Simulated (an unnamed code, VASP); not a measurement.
One calculation of S, two programs

```
CELL_PARAMETERS angstrom
0.00000 2.82965 2.82965
2.82965 0.00000 2.82965
2.82965 2.82965 0.00000
ATOMIC_POSITIONS crystal
S 0.00000 0.00000 0.00000
S 0.25000 0.25000 0.25000
```

Alike in both runs: task relaxation of cell and atoms; functional PBEsol; k mesh 18 × 18 × 18; occupations gaussian, width 0.1 eV; no spin polarisation.

```csv
,VASP,unnamed code
version,VASP 6.6.1,unnamed code
potentials or method,"VASP PAW PBE potentials, release 64 (S)","scalar-relativistic, plane waves, PAW"
plane-wave cutoff (eV),600,420
valence electrons in the cell,12,12
```

VASP gave:

```
gap on the k mesh at the Fermi level, each at its own relaxed structure (eV)  : none
relaxed volume (Å³/atom)                                                      : 22.95
relaxed length of the cell vector where the two differ most in proportion (Å) : 4.019
```

Problem. What did the unnamed code give for the same quantities?

Solution. gap on the k mesh at the Fermi level, each at its own relaxed structure (eV): none; relaxed volume (Å³/atom): 22.90; relaxed length of the cell vector where the two differ most in proportion (Å): 4.016.

VASP's potentials were made for PBE, not for PBEsol. A gap of «none» marks a metal or a gap that the smearing closes.
